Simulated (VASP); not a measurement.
Write the native input for VASP 6.6.1 that does the following.

```yaml
Task: single point
Functional: LDA
Potentials_or_basis: VASP PAW LDA potentials, release 64 (Zr_sv, Pb_d, O)
Cutoff: 600 eV
k_mesh: 4 × 4 × 4
Occupations: gaussian, width 0.05 eV
Spin: no spin polarisation
Dipole_correction: no
Further_INCAR_settings: ALGO = Normal; EDIFF = 1e-06; NBANDS = 30
```

The structure of ZrPbO3 lies in POSCAR:

```
ZrPbO3
1.0
    4.2089330000      0.0000000000      0.0000000000
    0.0000000000      4.2089330000      0.0000000000
    0.0000000000      0.0000000000      4.2089330000
Zr Pb O
1 1 3
Direct
    0.0000000000      0.0000000000      0.0000000000
    0.5000000000      0.5000000000      0.5000000000
    0.5000000000      0.0000000000      0.0000000000
    0.0000000000      0.0000000000      0.5000000000
    0.0000000000      0.5000000000      0.0000000000
```

One way to write it, as run:

INCAR

```
  ALGO = Normal
  EDIFF = 1E-6
  ENCUT = 600
  GGA_COMPAT = False
  ISIF = 2
  ISMEAR = 0
  LASPH = True
  LCHARG = False
  LREAL = False
  LWAVE = False
  NBANDS = 30
  NELM = 120
  PREC = Accurate
  SIGMA = 0.05
```

KPOINTS

```
k-points
0
Gamma
  4 4 4
```

Potentials or basis: VASP PAW LDA potentials, release 64 (Zr_sv, Pb_d, O).

Run with:

```bash
$ cat potpaw_LDA.64/Zr_sv/POTCAR potpaw_LDA.64/Pb_d/POTCAR potpaw_LDA.64/O/POTCAR > POTCAR
$ mpirun -np 1 vasp_std > vasp.out
```

Results of the run:

- Pressure: -10.9 GPa
- Band gap on the k mesh: 2.16 eV (least direct gap 2.30 eV)

Caveat: the cell stands under tension; spin-orbit coupling is left out, which moves the levels of the heavy elements.

Run time: 47 s on 1 thread of Intel Xeon 8259CL (shared host), peak memory 0.19 GiB.
